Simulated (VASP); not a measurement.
# ZrCd2Si2 (P1) in VASP: single point with PBE

Aim: the single point of ZrCd2Si2 with PBE.

All numbers are computed with VASP 6.6.1; they aren't measurements. Logs are shortened: lines on timing, memory, paths and dates and some standing lists are left out, and cuts for length are marked.

**1. The cell of the first run**

The typed cell holds 5 atoms: a = 4.208 Å, b = 4.119 Å, c = 6.122 Å, α = 72.35°, β = 71.16°, γ = 91.52°.

**2. Single point, PBE**

INCAR reads:

```
SYSTEM = ZrCd2Si2
ALGO = Normal
EDIFF = 1E-6
ENCUT = 500
GGA = PE
GGA_COMPAT = .FALSE.
ISIF = 2
ISMEAR = -1
LASPH = .TRUE.
LCHARG = .FALSE.
LREAL = .FALSE.
LWAVE = .FALSE.
NBANDS = 30
NELM = 120
PREC = Accurate
SIGMA = 0.1
```

KPOINTS reads:

```
Automatic mesh
0
Gamma
  5 5 4
  0 0.5 0.5
```

POSCAR reads:

```
ZrCd2Si2
1.0
   -0.0552456000      4.2073740200      0.0283469900
    4.1183648300     -0.0552456000      0.0563531800
    1.9580319500      2.0390786200     -5.4301333900
Zr Si Cd
1 2 2
Direct
    0.0252980000      0.0234540000      0.0053000000
    0.3957060000      0.4104770000      0.2288170000
    0.6246500000      0.5458450000      0.7789970000
    0.7536980000      0.2409600000      0.4755160000
    0.1454570000      0.8273260000      0.4753040000
```

Potentials or basis: VASP PAW PBE potentials, release 64 (Zr_sv, Si, Cd).

Run with:

```console
$ cat potpaw_PBE.64/Zr_sv/POTCAR potpaw_PBE.64/Si/POTCAR potpaw_PBE.64/Cd/POTCAR > POTCAR
$ mpirun -np 1 vasp_std > vasp.out
```

OUTCAR:

```text
SYSTEM = ZrCd2Si2
   EDIFF = 1E-6
   ENCUT = 500
   GGA = PE
   ISIF = 2
   ISMEAR = -1
   LASPH = .TRUE.
   LREAL = .FALSE.
   NELM = 120
   PREC = Accurate

 ion  position               nearest neighbor table
   1  0.025  0.023  0.005-   3 2.93   5 2.96   3 3.05   2 3.07   4 3.14   2 3.19   2 3.24   2 3.26
                             3 3.41   3 3.44   5 3.46   4 3.47   4 3.52   4 3.65   5 3.75   5 3.77
   2  0.396  0.410  0.229-   5 2.41   4 2.43   3 2.48   4 2.59   5 2.64   1 3.07   1 3.19   1 3.24
                             1 3.26
   3  0.625  0.546  0.779-   5 2.35   4 2.47   2 2.48   4 2.83   1 2.93   1 3.05   5 3.18   1 3.41
                             1 3.44
   4  0.754  0.241  0.476-   5 2.40   2 2.43   3 2.47   2 2.59   3 2.83   5 2.89   5 3.04   1 3.14
                             1 3.47   1 3.52   5 3.57   1 3.65
   5  0.145  0.827  0.475-   3 2.35   4 2.40   2 2.41   2 2.64   4 2.89   1 2.96   4 3.04   3 3.18
                             1 3.46   4 3.57   1 3.75   1 3.77

  LATTYP: Found a triclinic cell.
 ALAT       =     4.2078321939
 B/A-ratio  =     1.4177640550
 C/A-ratio  =     1.4900189446
 COS(alpha) =     0.0017876343
 COS(beta)  =     0.3385036950
 COS(gamma) =     0.7235954756

  Lattice vectors:

 A1 = (  -0.0552456000,   4.2073740200,   0.0283469900)
 A2 = (  -4.1736104300,   4.2626196200,  -0.0280061900)
 A3 = (   2.1050872800,   2.1130498000,   5.5148335600)

Analysis of symmetry for initial positions (statically):
=====================================================================
 Subroutine PRICEL returns:
 Original cell was already a primitive cell.

 Routine SETGRP: Setting up the symmetry group for a
 triclinic supercell.

 Subroutine GETGRP returns: Found  1 space group operations
 (whereof  1 operations were pure point group operations)
 out of a pool of  2 trial point group operations.

The static configuration has the point symmetry C_1 .

Analysis of symmetry for dynamics (positions and initial velocities):
=====================================================================
 Subroutine PRICEL returns:
 Original cell was already a primitive cell.

 Routine SETGRP: Setting up the symmetry group for a
 triclinic supercell.

 Subroutine GETGRP returns: Found  1 space group operations
 (whereof  1 operations were pure point group operations)
 out of a pool of  2 trial point group operations.

The dynamic configuration has the point symmetry C_1 .

 Subroutine INISYM returns: Found  1 space group operations
 (whereof  1 operations are pure point group operations),
 and found     1 'primitive' translations

----------------------------------------------------------------------------------------

                                     Primitive cell

  volume of cell :      94.7858

  direct lattice vectors                    reciprocal lattice vectors
    -0.055245600  4.207374020  0.028346990     0.001952639  0.237098979  0.089737536
     4.118364830 -0.055245600  0.056353180     0.241643882  0.002579360  0.088102064
     1.958031950  2.039078620 -5.430133390     0.002517940  0.001264499 -0.182774770

  length of vectors
     4.207832194  4.119120856  6.121934283     0.253520343  0.257216626  0.182796486

  position of ions in fractional coordinates (direct lattice)
     0.025298000  0.023454000  0.005300000
     0.395706000  0.410477000  0.228817000
     0.624650000  0.545845000  0.778997000
     0.753698000  0.240960000  0.475516000
     0.145457000  0.827326000  0.475304000

  ion indices of the primitive-cell ions
   primitive index   ion index
                 1           1
                 2           2
                 3           3
                 4           4
                 5           5

----------------------------------------------------------------------------------------

 KPOINTS: Automatic mesh

Automatic generation of k-mesh.
 Grid dimensions read from file:
 generate k-points for:    5    5    4

 Generating k-lattice:

  Cartesian coordinates                     Fractional coordinates (reciprocal lattice)
     0.000390528  0.047419796  0.017947507     0.200000000 -0.000000000  0.000000000
     0.048328776  0.000515872  0.017620413    -0.000000000  0.200000000  0.000000000
     0.000629485  0.000316125 -0.045693692     0.000000000 -0.000000000  0.250000000

  Length of vectors
     0.050704069  0.051443325  0.045699122

  Shift w.r.t. Gamma in fractional coordinates (k-lattice)
     0.000000000  0.500000000  0.500000000

 Subroutine IBZKPT returns following result:
 ===========================================

 Found     50 irreducible k-points:

 Following reciprocal coordinates:
            Coordinates               Weight
 -0.000000  0.100000  0.125000      2.000000
  0.200000  0.100000  0.125000      2.000000
  0.400000  0.100000  0.125000      2.000000
 -0.400000  0.100000  0.125000      2.000000
 -0.200000  0.100000  0.125000      2.000000
 -0.000000  0.300000  0.125000      2.000000
[... 16 lines left out ...]
  0.400000 -0.100000  0.125000      2.000000
 -0.400000 -0.100000  0.125000      2.000000
 [... further k-points ...]
   k-points           NKPTS =     50   k-points in BZ     NKDIM =     50   number of bands    NBANDS=     30
   number of dos      NEDOS =    301   number of ions     NIONS =      5
   total plane-waves  NPLWV =  46080
   dimension x,y,z NGX =    32 NGY =   30 NGZ =   48
   dimension x,y,z NGXF=    64 NGYF=   60 NGZF=   96
   ions per type =               1   2   2
   NGX,Y,Z   is equivalent  to a cutoff of  12.64, 12.11, 13.03 a.u.
   NGXF,Y,Z  is equivalent  to a cutoff of  25.29, 24.22, 26.07 a.u.
 SYSTEM =  ZrCd2Si2
   PREC   = accura    normal or accurate (medium, high low for compatibility)
   ISTART =      0    job   : 0-new  1-cont  2-samecut
   ICHARG =      2    charge: 1-file 2-atom 10-const
   ISPIN  =      1    spin polarized calculation?
   LNONCOLLINEAR =      F non collinear calculations
   LSORBIT =      F    spin-orbit coupling
   LASPH  =      T    aspherical Exc in radial PAW
   ENCUT  =  500.0 eV  36.75 Ry    6.06 a.u.   7.67  7.51 11.16*2*pi/ulx,y,z
   NELM   =    120;   NELMIN=  2; NELMDL= -5     # of ELM steps
   EDIFF  = 0.1E-05   stopping-criterion for ELM
   LREAL  =      F    real-space projection
   EDIFFG = 0.1E-04   stopping-criterion for IOM
   NSW    =      0    number of steps for IOM
   IBRION =     -1    ionic relax: 0-MD 1-quasi-New 2-CG
   NFREE  =      0    steps in history (QN), initial steepest desc. (CG)
   ISIF   =      2    stress and relaxation
   ISYM   =      2    0-nonsym 1-usesym 2-fastsym
   POTIM  = 0.5000    time-step for ionic-motion
   TEBEG  =    0.0;   TEEND  =   0.0 temperature during run
   PSTRESS=    0.0 pullay stress
   NELECT =      44.0000    total number of electrons
   NUPDOWN=      -1.0000    fix difference up-down
   EMIN   =  10.00;   EMAX   =-10.00  energy-range for DOS
   EFERMI =   0.00;   METHOD = LEGACY
   ISMEAR =    -1;   SIGMA  =   0.10  broadening in eV -4-tet -1-fermi 0-gaus
   EFERMI_NEDOS =   21; number of points for ismear=-14 and -15
   IALGO  =     38    algorithm
   IMIX   =      4    mixing-type and parameters
     AMIX     =   0.40;   BMIX     =  1.00
     AMIX_MAG =   1.60;   BMIX_MAG =  1.00
  volume/ion in A,a.u.               =      18.96       127.93
  Fermi-wavevector in a.u.,A,eV,Ry     =   1.267588  2.395393 21.861547  1.606778
  Thomas-Fermi vector in A             =   2.400728
   LORBIT       =      0    0 simple, 1 ext, 2 COOP (PROOUT), +10 PAW based schemes
   GGA     = PE    functional components
   LHFCALC =     F    Hartree Fock is set to
   AEXX    =    0.0000 exact exchange contribution
   IVDW    =     0    specifies the selected vdW correction
   LEPSILON=     F    determine dielectric tensor
   LRPA    =     F    only Hartree local field effects (RPA)
 non-spin polarized calculation
  energy-cutoff  :      500.00
  volume of cell :       94.79
 maximum number of plane-waves:      2421
   NGX = 15   NGY = 15   NGZ = 23

 number of electron      44.0000001 magnetization

 Free energy of the ion-electron system (eV)
  ---------------------------------------------------
  ext. energy  EPLUGINS =         0.00000000
  ---------------------------------------------------
  free energy    TOTEN  =       -18.10025352 eV

  energy without entropy =      -18.01686899  energy(sigma->0) =      -18.05856126

 E-fermi :   7.1737     XC(G=0): -11.0632

 val. band max:        7.1434581284   @ k =  -0.4000  -0.1000   0.1250
 cond. band min:       7.1773883964   @ k =   0.0000  -0.3000   0.3750
 fundamental gap:      0.0339302680
 Fermi energy:         7.1736997085

 k-point     1 :      -0.0000    0.1000    0.1250
  band No.  band energies     occupation
      1     -42.8523      2.00000
      2     -20.8726      2.00000
      3     -20.8483      2.00000
      4     -20.8253      2.00000
      5      -4.8485      2.00000
      6      -4.3090      2.00000
[... 22 lines left out ...]
     29      10.4369      0.00000
     30      11.7789      0.00000

 k-point     2 :       0.2000    0.1000    0.1250
  band No.  band energies     occupation
      1     -42.8519      2.00000
      2     -20.8714      2.00000
      3     -20.8594      2.00000
      4     -20.8250      2.00000
      5      -4.6662      2.00000
      6      -4.2824      2.00000
[... 22 lines left out ...]
     29      10.9631      0.00000
     30      11.7378      0.00000

 k-point     3 :       0.4000    0.1000    0.1250
  band No.  band energies     occupation
      1     -42.8513      2.00000
      2     -20.8784      2.00000
      3     -20.8694      2.00000
      4     -20.8236      2.00000
      5      -4.3526      2.00000
      6      -4.0979      2.00000
[... 22 lines left out ...]
     29      10.9097      0.00000
     30      11.6240      0.00000

 k-point     4 :      -0.4000    0.1000    0.1250
  band No.  band energies     occupation
      1     -42.8513      2.00000
      2     -20.8786      2.00000
      3     -20.8694      2.00000
      4     -20.8235      2.00000
      5      -4.3044      2.00000
      6      -4.0728      2.00000
[... 22 lines left out ...]
     29      10.9231      0.00000
     30      11.6549      0.00000

 k-point     5 :      -0.2000    0.1000    0.1250
  band No.  band energies     occupation
      1     -42.8519      2.00000
      2     -20.8717      2.00000
      3     -20.8593      2.00000
      4     -20.8249      2.00000
      5      -4.6003      2.00000
      6      -4.2024      2.00000
[... 22 lines left out ...]
     29      10.7578      0.00000
     30      11.2215      0.00000
[... 526 lines left out ...]
     29      10.0818      0.00000
     30      11.0494      0.00000

 k-point    22 :       0.2000   -0.1000    0.1250
  band No.  band energies     occupation
      1     -42.8519      2.00000
      2     -20.8714      2.00000
      3     -20.8594      2.00000
      4     -20.8249      2.00000
      5      -4.6420      2.00000
      6      -4.2339      2.00000
[... 22 lines left out ...]
     29      10.8844      0.00000
     30      11.6997      0.00000

 k-point    23 :       0.4000   -0.1000    0.1250
  band No.  band energies     occupation
      1     -42.8513      2.00000
      2     -20.8786      2.00000
      3     -20.8693      2.00000
      4     -20.8235      2.00000
      5      -4.3377      2.00000
      6      -4.0952      2.00000
[... 22 lines left out ...]
     29      10.8866      0.00000
     30      11.5566      0.00000

 k-point    24 :      -0.4000   -0.1000    0.1250
  band No.  band energies     occupation
      1     -42.8513      2.00000
      2     -20.8785      2.00000
      3     -20.8695      2.00000
      4     -20.8237      2.00000
      5      -4.3865      2.00000
      6      -4.0062      2.00000
[... 22 lines left out ...]
     29      11.3646      0.00000
     30      12.1233      0.00000

 [... further k-points ...]

------------------------ aborting loop because EDIFF is reached ----------------------------------------

  FORCE on cell =-STRESS in cart. coord.  units (eV):
  Direction    XX          YY          ZZ          XY          YZ          ZX
  --------------------------------------------------------------------------------------
  -------------------------------------------------------------------------------------
  Total        8.0040756      7.5213744      7.4578561     -2.7834742      1.4115618      0.9878410
  in kB      135.2940129    127.1348468    126.0611874    -47.0494542     23.8598278     16.6976153
  external PRESSURE =     129.4966824 kB  Pullay stress =       0.0000000 kB

 VOLUME and BASIS-vectors are now :
 -----------------------------------------------------------------------------
  energy-cutoff  :      500.00
  volume of cell :       94.79
      direct lattice vectors                 reciprocal lattice vectors
    -0.055245600  4.207374020  0.028346990     0.001952639  0.237098979  0.089737536
     4.118364830 -0.055245600  0.056353180     0.241643882  0.002579360  0.088102064
     1.958031950  2.039078620 -5.430133390     0.002517940  0.001264499 -0.182774770

 POSITION                                       TOTAL-FORCE (eV/Angst)
 -----------------------------------------------------------------------------------
      0.10557      0.11595     -0.02674        -0.134848     -0.039031      0.986440
      2.11666      2.10878     -1.20816         1.102279      0.129129      3.495185
      3.73878      4.18642     -4.18159         0.446820     -1.618434     -3.581664
      1.88180      4.12739     -2.54717         1.347977     -2.336227     -0.576188
      4.32985      1.53547     -2.53022        -2.762228      3.864562     -0.323772
 -----------------------------------------------------------------------------------
    total drift:                                0.000080      0.000130     -0.000358

  FREE ENERGIE OF THE ION-ELECTRON SYSTEM (eV)
  ---------------------------------------------------
  free  energy   TOTEN  =       -18.1002535222 eV

  energy  without entropy=      -18.0168689905  energy(sigma->0) =      -18.05856126
```

It took 2.2 min on 1 thread of Intel Xeon (Emerald Rapids), shared host; peak memory 0.28 GiB.

Results:

```yaml
Free_energy: -18.1003 eV
Pressure: 12.9 GPa
Largest_force: 4.761 eV/Å
Band_gap_on_the_k_mesh: zero (bands 22 and 23 overlap by 0.64 eV)
```

Forces on the atoms (eV/Å):
```
Zr  -0.135 -0.039  0.986
Si   1.102  0.129  3.495
Si   0.447 -1.618 -3.582
Cd   1.348 -2.336 -0.576
Cd  -2.762  3.865 -0.324
```

Caveat: the cell stands under pressure; forces of over 1 eV/Å act on the atoms, so gaps and moduli don't describe the material at rest.

The gap in the log of VASP goes by the Fermi energy; the results here count the filled bands.